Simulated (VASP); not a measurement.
Write the native input for VASP 6.6.1 that does the following.

- Task: single point
- Functional: r2SCAN
- Potentials or basis: VASP PAW PBE potentials, release 64 (Al, Fe)
- Cutoff: 520 eV
- k mesh: 12 × 12 × 12
- Occupations: gaussian, width 0.1 eV
- Spin: collinear spin
- Starting moments: [-0.13, 2.9, 2.89, 2.89] μB
- Dipole correction: no
- Further INCAR settings: ALGO = Normal; EDIFF = 1e-06; NBANDS = 26

The system is AlFe3.

```xyz
4
Lattice="0.0000 2.9844 2.9844 2.9844 0.0000 2.9844 2.9844 2.9844 0.0000" Properties=species:S:1:pos:R:3 pbc="T T T"
Al    0.0000    0.0000    0.0000
Fe    2.9844    2.9844    2.9844
Fe    1.4922    1.4922    1.4922
Fe    4.4766    4.4766    4.4766
```

The input as run:

POSCAR

```
AlFe3
1.0
    0.0000000000      2.9843806369      2.9843806369
    2.9843806369      0.0000000000      2.9843806369
    2.9843806369      2.9843806369      0.0000000000
Al Fe
1 3
Direct
    0.0000000000      0.0000000000      0.0000000000
    0.5000000000      0.5000000000      0.5000000000
    0.2500000000      0.2500000000      0.2500000000
    0.7500000000      0.7500000000      0.7500000000
```

INCAR.step1

```
SYSTEM = AlFe3
ALGO = Normal
EDIFF = 1E-4
ENCUT = 520
GGA = PE
ISMEAR = 0
ISPIN = 2
LASPH = .True.
LCHARG = .False.
LMAXMIX = 4
LREAL = .False.
LWAVE = .True.
MAGMOM = -0.13 2.9 2.89 2.89
NBANDS = 26
NELM = 150
PREC = Accurate
SIGMA = 0.1
```

INCAR.step2

```
SYSTEM = AlFe3
ALGO = Normal
EDIFF = 1E-6
ENCUT = 520
ISIF = 2
ISMEAR = 0
ISPIN = 2
ISTART = 1
LASPH = .True.
LCHARG = .True.
LELF = .True.
LMAXMIX = 4
LMIXTAU = .True.
LORBIT = 11
LREAL = .False.
LVHAR = .True.
LWAVE = .False.
MAGMOM = -0.13 2.9 2.89 2.89
METAGGA = R2SCAN
NBANDS = 26
NELM = 150
PREC = Accurate
SIGMA = 0.1
```

KPOINTS

```
k-points
0
Gamma
  12 12 12
  0 0 0
```

Potentials or basis: VASP PAW PBE potentials, release 64 (Al, Fe).

Command:

```bash
$ cat potpaw_PBE.64/Al/POTCAR potpaw_PBE.64/Fe/POTCAR > POTCAR
$ cp INCAR.step1 INCAR
$ mpirun -np 1 vasp_std > vasp.out
$ cp INCAR.step2 INCAR
$ mpirun -np 1 vasp_std > vasp.out
```

It gave:

* Pressure: -11.9 GPa
* Net moment: 7.91 μB per cell
* Site moments: Al -0.07; Fe +2.72, +2.80 (each value once) μB
* Valence electrons inside the program's atomic spheres: Al 0.81; Fe 7.05

Caveat: the cell stands under tension; the PAW data sets were made with another functional, which shifts forces and pressure a little.

It took 15 min on 1 thread of Intel Xeon 8259CL, with other jobs on the host, peak memory 0.32 GiB.
